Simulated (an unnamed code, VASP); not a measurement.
**Two plane-wave programs on V4O**

```
V O
1.0
     2.99718    0.00000    0.00000
     0.00000    2.99718    0.00000
     0.00000    0.00000   21.33338
V O
4 1
Direct
  0.50000 0.50000 0.18750
  0.00000 0.00000 0.25775
  0.50000 0.50000 0.32672
  0.00000 0.00000 0.39063
  0.50000 0.50000 0.51953
```

Alike in both runs: task single point; functional PBE; k mesh 9 × 9 × 1; occupations gaussian, width 0.1 eV; no spin polarisation.

|  | VASP | unnamed code |
| --- | --- | --- |
| version | VASP 6.6.1 | unnamed code |
| potentials or method | VASP PAW PBE potentials, release 64 (V_sv, O) | scalar-relativistic, plane waves, PAW |
| plane-wave cutoff (eV) | 640 | 420 |
| valence electrons in the cell | 58 | 58 |

VASP gave:

* gap on the k mesh at the Fermi level (eV): none
* rms of the force components (eV/Å): 0.678

**Question.** Which values does the unnamed code return?

**Answer.** gap on the k mesh at the Fermi level (eV): none; rms of the force components (eV/Å): 0.675.

Atom by atom the forces differ by 0.007 eV/Å (rms over components). A gap of «none» marks a metal or a gap that the smearing closes.

Cost of the runs:

- unnamed code: 8 s of wall time on 1 thread of an Intel Xeon Platinum 8375C (Ice Lake), started by `dft run input.yaml --threads 1 --pin off --max-ram 3072MiB --backend cpu --events-out ev --progress --plain --runs-dir out`.

Each time is that of a single run on a host shared with other jobs, which can slow it. A time includes anything else that the run computed. The unnamed code was a development build.
